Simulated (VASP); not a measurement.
# ReAu2O4 (F-43m) in VASP: further runs

ReAu2O4 is run at these levels: PBE; tasks: single point, relaxation of cell and atoms.

Everything below comes from runs of VASP 6.6.1. Logs are shortened: lines on timing, memory, paths and dates and some standing lists are left out, and cuts for length are marked.

### Step 1. The cell of the first run

The structure is cubic, space group F-43m (No. 216). Conventional cell: a = 7.765 Å, b = 7.765 Å, c = 7.765 Å, α = 90.00°, β = 90.00°, γ = 90.00°. Within 2.3 Å of Re (site symmetry -43m) lie 4 O at 1.74 Å. Within 4.2 Å of Au (site symmetry -43m) lie 12 O at 3.23 Å and 4 Au at 3.36 Å and 4 Re at 3.36 Å. Within 4.2 Å of Au (site symmetry -43m) lie 12 O at 3.21 Å and 4 Au at 3.36 Å and 6 Re at 3.88 Å. Within 2.3 Å of O (site symmetry 3m) lie 1 Re at 1.74 Å.

The cell was generated, and may not be a known phase.

### Step 2. Single point, PBE, collinear spin

Contents of INCAR:

```
PREC     = Accurate       # precision mode
ENCUT    = 520            # plane-wave cutoff, eV
EDIFF    = 1E-7           # SCF threshold, eV
ISMEAR   = 0              # smearing method
SIGMA    = 0.15           # smearing width, eV
LREAL    = F              # projectors in reciprocal space
LASPH    = T              # aspherical terms in the spheres
NELM     = 150            # most SCF steps
ALGO     = Normal         # electronic algorithm
ISIF     = 2              # what is computed and relaxed
LWAVE    = F              # write WAVECAR
LCHARG   = T              # write CHGCAR
ISPIN    = 2              # spin polarisation
MAGMOM   = 1 0 0 0 0 0 0  # initial moments
LORBIT   = 11             # projections on sites
LMAXMIX  = 4              # l up to which the mixer works
GGA      = PE             # functional
LELF     = T              # ELF
LVHAR    = T            
NBANDS   = 40             # bands
```

Contents of KPOINTS:

```
regular mesh
0
Gamma
  3 3 3
```

Contents of POSCAR:

```
ReAu2O4
1.0
    0.0000000000      3.8824588553      3.8824588553
    3.8824588553      0.0000000000      3.8824588553
    3.8824588553      3.8824588553      0.0000000000
Re Au O
1 2 4
Direct
    0.2500000000      0.2500000000      0.2500000000
    0.5000000000      0.5000000000      0.5000000000
    0.7500000000      0.7500000000      0.7500000000
    0.1205286999      0.1205286999      0.1205286999
    0.1205286999      0.1205286999      0.6384139004
    0.1205286999      0.6384139004      0.1205286999
    0.6384139004      0.1205286999      0.1205286999
```

Potentials or basis: VASP PAW PBE potentials, release 64 (Re, Au, O).

Started as:

```console
cat potpaw_PBE.64/Re/POTCAR potpaw_PBE.64/Au/POTCAR potpaw_PBE.64/O/POTCAR > POTCAR
mpirun -np 1 vasp_std > vasp.out
```

OUTCAR:

```text
PREC = Accurate
   ENCUT = 520
   EDIFF = 1E-7
   ISMEAR = 0
   LREAL = F
   LASPH = T
   NELM = 150
   ISIF = 2
   ISPIN = 2
   LORBIT = 11
   GGA = PE

 ion  position               nearest neighbor table
   1  0.250  0.250  0.250-   4 1.74   6 1.74   7 1.74   5 1.74   2 3.36   2 3.36   2 3.36   2 3.36

   2  0.500  0.500  0.500-   1 3.36   1 3.36   1 3.36   1 3.36   3 3.36   3 3.36   3 3.36   3 3.36

   3  0.750  0.750  0.750-   2 3.36   2 3.36   2 3.36   2 3.36
   4  0.121  0.121  0.121-   1 1.74
   5  0.121  0.121  0.638-   1 1.74
   6  0.121  0.638  0.121-   1 1.74
   7  0.638  0.121  0.121-   1 1.74

  LATTYP: Found a face centered cubic cell.
 ALAT       =     7.7649177106

  Lattice vectors:

 A1 = (   0.0000000000,   3.8824588553,   3.8824588553)
 A2 = (   3.8824588553,   0.0000000000,   3.8824588553)
 A3 = (   3.8824588553,   3.8824588553,   0.0000000000)

Analysis of symmetry for initial positions (statically):
=====================================================================
 Subroutine PRICEL returns:
 Original cell was already a primitive cell.

 Routine SETGRP: Setting up the symmetry group for a
 face centered cubic supercell.

 Subroutine GETGRP returns: Found 24 space group operations
 (whereof 24 operations were pure point group operations)
 out of a pool of 48 trial point group operations.

The static configuration has the point symmetry T_d .

Analysis of symmetry for dynamics (positions and initial velocities):
=====================================================================
 Subroutine PRICEL returns:
 Original cell was already a primitive cell.

 Routine SETGRP: Setting up the symmetry group for a
 face centered cubic supercell.

 Subroutine GETGRP returns: Found 24 space group operations
 (whereof 24 operations were pure point group operations)
 out of a pool of 48 trial point group operations.

The dynamic configuration has the point symmetry T_d .

Analysis of structural, dynamic, and magnetic symmetry:
=====================================================================
 Subroutine PRICEL returns:
 Original cell was already a primitive cell.

 Routine SETGRP: Setting up the symmetry group for a
 face centered cubic supercell.

 Subroutine GETGRP returns: Found 24 space group operations
 (whereof 24 operations were pure point group operations)
 out of a pool of 48 trial point group operations.

The overall configuration has the point symmetry T_d .

 Subroutine INISYM returns: Found 24 space group operations
 (whereof 24 operations are pure point group operations),
 and found     1 'primitive' translations

----------------------------------------------------------------------------------------

                                     Primitive cell

  volume of cell :     117.0444

  direct lattice vectors                    reciprocal lattice vectors
     0.000000000  3.882458855  3.882458855    -0.128784365  0.128784365  0.128784365
     3.882458855  0.000000000  3.882458855     0.128784365 -0.128784365  0.128784365
     3.882458855  3.882458855  0.000000000     0.128784365  0.128784365 -0.128784365

  length of vectors
     5.490625969  5.490625969  5.490625969     0.223061064  0.223061064  0.223061064

  position of ions in fractional coordinates (direct lattice)
     0.250000000  0.250000000  0.250000000
     0.500000000  0.500000000  0.500000000
     0.750000000  0.750000000  0.750000000
     0.120528700  0.120528700  0.120528700
     0.120528700  0.120528700  0.638413900
     0.120528700  0.638413900  0.120528700
     0.638413900  0.120528700  0.120528700

  ion indices of the primitive-cell ions
   primitive index   ion index
                 1           1
                 2           2
                 3           3
                 4           4
                 5           5
                 6           6
                 7           7
[... 28 lines left out ...]
            Coordinates               Weight
  0.000000  0.000000  0.000000      1.000000
  0.333333  0.000000  0.000000      8.000000
  0.333333  0.333333  0.000000      6.000000
 -0.333333  0.333333  0.000000     12.000000
   k-points           NKPTS =      4   k-points in BZ     NKDIM =      4   number of bands    NBANDS=     40
   number of dos      NEDOS =    301   number of ions     NIONS =      7
   total plane-waves  NPLWV =  74088
   dimension x,y,z NGX =    42 NGY =   42 NGZ =   42
   dimension x,y,z NGXF=    84 NGYF=   84 NGZF=   84
   ions per type =               1   2   4
   NGX,Y,Z   is equivalent  to a cutoff of  12.72, 12.72, 12.72 a.u.
   NGXF,Y,Z  is equivalent  to a cutoff of  25.43, 25.43, 25.43 a.u.
 SYSTEM =  unknown system
   PREC   = accura    normal or accurate (medium, high low for compatibility)
   ISTART =      0    job   : 0-new  1-cont  2-samecut
   ICHARG =      2    charge: 1-file 2-atom 10-const
   ISPIN  =      2    spin polarized calculation?
   LNONCOLLINEAR =      F non collinear calculations
   LSORBIT =      F    spin-orbit coupling
   LASPH  =      T    aspherical Exc in radial PAW
   ENCUT  =  520.0 eV  38.22 Ry    6.18 a.u.  10.21 10.21 10.21*2*pi/ulx,y,z
   NELM   =    150;   NELMIN=  2; NELMDL= -5     # of ELM steps
   EDIFF  = 0.1E-06   stopping-criterion for ELM
   LREAL  =      F    real-space projection
   EDIFFG = 0.1E-05   stopping-criterion for IOM
   NSW    =      0    number of steps for IOM
   IBRION =     -1    ionic relax: 0-MD 1-quasi-New 2-CG
   NFREE  =      0    steps in history (QN), initial steepest desc. (CG)
   ISIF   =      2    stress and relaxation
   ISYM   =      2    0-nonsym 1-usesym 2-fastsym
   POTIM  = 0.5000    time-step for ionic-motion
   TEBEG  =    0.0;   TEEND  =   0.0 temperature during run
   PSTRESS=    0.0 pullay stress
   NELECT =      53.0000    total number of electrons
   NUPDOWN=      -1.0000    fix difference up-down
   EMIN   =  10.00;   EMAX   =-10.00  energy-range for DOS
   EFERMI =   0.00;   METHOD = LEGACY
   ISMEAR =     0;   SIGMA  =   0.15  broadening in eV -4-tet -1-fermi 0-gaus
   EFERMI_NEDOS =   21; number of points for ismear=-14 and -15
   IALGO  =     38    algorithm
   IMIX   =      4    mixing-type and parameters
     AMIX     =   0.40;   BMIX     =  1.00
     AMIX_MAG =   1.60;   BMIX_MAG =  1.00
  volume/ion in A,a.u.               =      16.72       112.84
  Fermi-wavevector in a.u.,A,eV,Ry     =   1.257139  2.375648 21.502623  1.580398
  Thomas-Fermi vector in A             =   2.390813
   LORBIT       =     11    0 simple, 1 ext, 2 COOP (PROOUT), +10 PAW based schemes
   GGA     = PE    functional components
   LHFCALC =     F    Hartree Fock is set to
   AEXX    =    0.0000 exact exchange contribution
   IVDW    =     0    specifies the selected vdW correction
   LEPSILON=     F    determine dielectric tensor
   LRPA    =     F    only Hartree local field effects (RPA)
 spin polarized calculation
 Gauss-broadening in eV      SIGMA  =   0.15
  energy-cutoff  :      520.00
  volume of cell :      117.04
 maximum number of plane-waves:      3173
 NGX is ok and might be reduce to    42

 number of electron      53.0000000 magnetization      -0.0002318

 number of electron      53.0000000 magnetization       0.0000084

 Free energy of the ion-electron system (eV)
  ---------------------------------------------------
  ext. energy  EPLUGINS =         0.00000000
  ---------------------------------------------------
  free energy    TOTEN  =       -41.30641927 eV

  energy without entropy =      -41.29041303  energy(sigma->0) =      -41.29841615

 E-fermi :   1.7112     XC(G=0): -10.1357

 val. band max:        1.6360674068   @ k =   0.3333   0.3333   0.0000
 cond. band min:       2.7337970442   @ k =  -0.3333   0.3333   0.0000
 fundamental gap:      1.0977296375
 Fermi energy:         1.7111922084

 spin component 1

 k-point     1 :       0.0000    0.0000    0.0000
  band No.  band energies     occupation
      1     -16.2376      1.00000
      2     -15.3270      1.00000
      3     -15.3270      1.00000
      4     -15.3270      1.00000
      5      -3.3893      1.00000
      6      -3.3893      1.00000
[... 153 lines left out ...]
     37      11.4603      0.00000
     38      12.1625      0.00000
 Fermi energy:         1.7111922084

 spin component 2

 k-point     1 :       0.0000    0.0000    0.0000
  band No.  band energies     occupation
      1     -16.2376      1.00000
      2     -15.3270      1.00000
      3     -15.3270      1.00000
      4     -15.3270      1.00000
      5      -3.3893      1.00000
      6      -3.3893      1.00000
[... 153 lines left out ...]
     37      11.4603      0.00000
     38      12.1625      0.00000
 [bands above 38 left out]

------------------------ aborting loop because EDIFF is reached ----------------------------------------

  FORCE on cell =-STRESS in cart. coord.  units (eV):
  Direction    XX          YY          ZZ          XY          YZ          ZX
  --------------------------------------------------------------------------------------
  -------------------------------------------------------------------------------------
  Total        1.9849185      1.9849185      1.9849185     -0.0000000     -0.0000000     -0.0000000
  in kB       27.1708158     27.1708158     27.1708158     -0.0000000     -0.0000000     -0.0000000
  external PRESSURE =      27.1708158 kB  Pullay stress =       0.0000000 kB

 VOLUME and BASIS-vectors are now :
 -----------------------------------------------------------------------------
  energy-cutoff  :      520.00
  volume of cell :      117.04
      direct lattice vectors                 reciprocal lattice vectors
     0.000000000  3.882458855  3.882458855    -0.128784365  0.128784365  0.128784365
     3.882458855  0.000000000  3.882458855     0.128784365 -0.128784365  0.128784365
     3.882458855  3.882458855  0.000000000     0.128784365  0.128784365 -0.128784365

 POSITION                                       TOTAL-FORCE (eV/Angst)
 -----------------------------------------------------------------------------------
      1.94123      1.94123      1.94123        -0.000000     -0.000000     -0.000000
      3.88246      3.88246      3.88246        -0.000000     -0.000000     -0.000000
      5.82369      5.82369      5.82369        -0.000000     -0.000000     -0.000000
      0.93590      0.93590      0.93590        -0.490740     -0.490740     -0.490740
      2.94656      2.94656      0.93590         0.490740      0.490740     -0.490740
      2.94656      0.93590      2.94656         0.490740     -0.490740      0.490740
      0.93590      2.94656      2.94656        -0.490740      0.490740      0.490740
 -----------------------------------------------------------------------------------
    total drift:                               -0.000002     -0.000002     -0.000002

  FREE ENERGIE OF THE ION-ELECTRON SYSTEM (eV)
  ---------------------------------------------------
  free  energy   TOTEN  =       -41.3064192719 eV

  energy  without entropy=      -41.2904130330  energy(sigma->0) =      -41.29841615

 total charge

# of ion       s       p       d       tot
------------------------------------------
    1        0.794   1.024   5.120   6.937
    2        0.402   0.072   8.926   9.400
    3        0.326   0.050   8.966   9.341
    4        1.610   3.333   0.000   4.943
    5        1.610   3.333   0.000   4.943
    6        1.610   3.333   0.000   4.943
    7        1.610   3.333   0.000   4.943
--------------------------------------------------
tot          7.961  14.480  23.011  45.451

 magnetization (x)

# of ion       s       p       d       tot
------------------------------------------
    1       -0.000  -0.000  -0.000  -0.000
    2       -0.000  -0.000  -0.000  -0.000
    3       -0.000   0.000  -0.000  -0.000
    4       -0.000   0.000   0.000   0.000
    5       -0.000   0.000   0.000   0.000
    6       -0.000   0.000   0.000   0.000
    7       -0.000   0.000   0.000   0.000
--------------------------------------------------
tot         -0.000   0.000  -0.000  -0.000
```

Wall time 41 s (1 thread of AMD EPYC 9R45 (Zen 5), shared host); peak memory 0.29 GiB.

Results:

* Free energy: -41.3064 eV
* Pressure: 2.7 GPa
* Largest force: 0.850 eV/Å
* Net moment: 0.00 μB per cell
* Valence electrons inside the program's atomic spheres: Re 6.94; Au 9.40, 9.34; O 4.94

Forces on the atoms (eV/Å):
```
Re   0.000  0.000  0.000
Au   0.000  0.000  0.000
Au   0.000  0.000  0.000
O   -0.491 -0.491 -0.491
O    0.491  0.491 -0.491
O    0.491 -0.491  0.491
O   -0.491  0.491  0.491
```

Caveat: the k points lie up to 0.47 Å⁻¹ apart; spin-orbit coupling is left out, which moves the levels of the heavy elements.

[end of part 1 of 2]
